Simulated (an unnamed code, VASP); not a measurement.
**One calculation of WSeS, two programs**

INCAR

```
SYSTEM = WSeS
ALGO = Normal
DIPOL = 0.5 0.5 0.622
EDIFF = 1E-6
ENCUT = 400
GGA = PS
GGA_COMPAT = .False.
IDIPOL = 3
ISIF = 2
ISMEAR = 0
IVDW = 13
LASPH = .True.
LCHARG = .True.
LDIPOL = .True.
LELF = .True.
LREAL = .False.
LVACPOTAV = .True.
LVHAR = .True.
LWAVE = .False.
NBANDS = 20
NELM = 120
NELMDL = -8
PREC = Accurate
SIGMA = 0.04
```

File KPOINTS:

```
k-points
0
Gamma
  12 12 1
  0 0 0
```

File POSCAR:

```
WSeS
1.0
    3.1599507219      0.0000000000      0.0000000000
   -1.5799753610      2.7365975998      0.0000000000
    0.0000000000      0.0000000000     24.5400000000
S W Se
1 1 1
Direct
    0.0000000000      0.0000000000      0.5568748083
    0.3333333333      0.6666666667      0.6198637010
    0.0000000000      0.0000000000      0.6900564248
```

Input for the unnamed code:

```yaml
crystal:
  lattice:
    - [3.1599507219, 0.0, 0.0]
    - [-1.579975361, 2.7365975998, 0.0]
    - [0.0, 0.0, 24.54]
  atoms:
    - { symbol: S, position: [0.0, 0.0, 0.5568748083] }
    - { symbol: W, position: [0.3333333333, 0.6666666667, 0.619863701] }
    - { symbol: Se, position: [0.0, 0.0, 0.6900564248] }
basis:
  ecutwfc: 420
kpoints:
  mp_grid: { grid: [12, 12, 1] }
hamiltonian:
  xc: pbesol
  dispersion: d4
scf:
  occupations: { method: gaussian, width: 0.04 }
  n_extra_bands: 7
  max_iter: 160
output:
  forces: true
  eigenvalues: true
  write_density: true
  write_potential: true
  elf: true
  volumetric_format: npy
efield:
  axis: 3
  dipole_correction: true
```

Alike in both runs: task single point; functional PBEsol; dispersion D4; k mesh 12 × 12 × 1; occupations gaussian, width 0.04 eV; no spin polarisation.

```csv
,VASP,unnamed code
version,VASP 6.6.1,unnamed code
potentials or method,"VASP PAW PBE potentials, release 64 (S, W_sv, Se), cutoff 400 eV","scalar-relativistic, plane waves, PAW"
valence electrons in the cell,26,36
```

|  | VASP | unnamed code | unnamed code less VASP |
| --- | --- | --- | --- |
| gap on the k mesh at the Fermi level (eV) | 1.76 | 1.76 | -0.001 |
| least direct gap on the mesh (eV) | 2.04 | 2.04 | 0.000 |
| rms of the force components (eV/Å) | 0.034 | 0.026 | -0.0072 |

VASP's potentials were made for PBE, not for PBEsol. Atom by atom the forces differ by 0.026 eV/Å (rms over components). VASP's potentials hold 26 valence electrons a cell and the unnamed code's 36, so a difference there can come from the potentials and not from the codes. The unnamed code's warnings: xc potential rough in thin density.

Neither program's run includes spin-orbit coupling.

Time and hardware:

- unnamed code: 4.9 s of wall time on 2 threads of an Intel Xeon Platinum 8488C (Sapphire Rapids), started by `dft run input.yaml --threads 2 --pin off --max-ram 5120MiB --backend cpu --events-out ev --progress --plain --runs-dir out`.

Each run was timed once on a host shared with other jobs, which can slow it. A run may also have computed things that aren't shown. The unnamed code was a development build. These times show the scale of the cost.
